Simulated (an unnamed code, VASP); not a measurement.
Rh in VASP and in the unnamed code

The input INCAR:

```
SYSTEM = Rh
PREC = Accurate
ENCUT = 500
EDIFF = 1E-6
ISMEAR = 0
SIGMA = 0.15
LREAL = .FALSE.
LASPH = .TRUE.
NELM = 120
ALGO = Normal
ISIF = 2
LWAVE = .FALSE.
LCHARG = .FALSE.
GGA = PS
NBANDS = 70
GGA_COMPAT = .FALSE.
KPAR = 4
```

The input KPOINTS:

```
regular mesh
0
G
  16 16 3
  0 0 0
```

POSCAR

```
Rh
1.0
   -2.6755648902      0.0000000000      0.0000000000
   -1.3377824451     -2.3171071644      0.0000000000
   -0.5945699756     -0.5149127032     17.4550219417
Rh
8
Direct
   -0.0625000000      0.8750000000      0.5625000000
   -0.0069444444      0.9861111111      0.0625000000
    0.2569444444      0.1805555556      0.6875000000
    0.3125000000      0.2916666667      0.1875000000
   -0.0902777778     -0.1805555556      0.8125000000
   -0.0347222222     -0.0694444444      0.3125000000
    0.5625000000      0.4583333333      0.9375000000
    0.6180555556      0.5694444444      0.4375000000
```

Input for the unnamed code:

```yaml
crystal:
  lattice:
    - [-2.6755648902, 0.0, 0.0]
    - [-1.3377824451, -2.3171071644, 0.0]
    - [-0.5945699756, -0.5149127032, 17.4550219417]
  atoms:
    - { symbol: Rh, position: [-0.0625, 0.875, 0.5625] }
    - { symbol: Rh, position: [-0.0069444444, 0.9861111111, 0.0625] }
    - { symbol: Rh, position: [0.2569444444, 0.1805555556, 0.6875] }
    - { symbol: Rh, position: [0.3125, 0.2916666667, 0.1875] }
    - { symbol: Rh, position: [-0.0902777778, -0.1805555556, 0.8125] }
    - { symbol: Rh, position: [-0.0347222222, -0.0694444444, 0.3125] }
    - { symbol: Rh, position: [0.5625, 0.4583333333, 0.9375] }
    - { symbol: Rh, position: [0.6180555556, 0.5694444444, 0.4375] }
basis:
  ecutwfc: 420
kpoints:
  mp_grid: { grid: [16, 16, 3] }
hamiltonian:
  xc: pbesol
  pseudopotentials: { kind: paw, paw: { folder: soft_1 } }
scf:
  occupations: { method: gaussian, width: 0.15 }
output:
  forces: true
  stress: true
  eigenvalues: true
```

Alike in both runs: task single point; functional PBEsol; k mesh 16 × 16 × 3; occupations gaussian, width 0.15 eV; no spin polarisation.

|  | VASP | unnamed code |
| --- | --- | --- |
| version | VASP 6.6.1 | unnamed code |
| potentials or method | VASP PAW PBE potentials, release 64 (Rh_pv) | scalar-relativistic, plane waves, PAW |
| plane-wave cutoff (eV) | 500 | 420 |
| valence electrons in the cell | 120 | 136 |

VASP gave:

```
gap on the k mesh at the Fermi level (eV)                     : none
pressure (GPa)                                                : 1.0
traceless stress, the component that is largest in VASP (GPa) : 1.49
rms of the force components (eV/Å)                            : 0.273
```

**Question.** Estimate the unnamed code's values.

**Answer.** gap on the k mesh at the Fermi level (eV): none; pressure (GPa): 1.1; traceless stress, the component that is largest in VASP (GPa): 1.50; rms of the force components (eV/Å): 0.271.

VASP's potentials were made for PBE, not for PBEsol, and the unnamed code warns of the same on its side. Atom by atom the forces differ by 0.001 eV/Å (rms over components). A gap of «none» marks a metal or a gap that the smearing closes. VASP's potentials hold 120 valence electrons a cell and the unnamed code's 136, so a difference there can come from the potentials and not from the codes.

How long it took:

- unnamed code: 88 s of wall time on 4 threads of an Arm Neoverse V1, started by `dft run input.yaml --threads 4 --pin off --max-ram 8192MiB --backend cpu --events-out ev --progress --plain --runs-dir out`.

Each time is that of a single run on a shared host, so it is rough. A time includes anything else that the run computed. The unnamed code was a development build. These times show the scale of the cost.
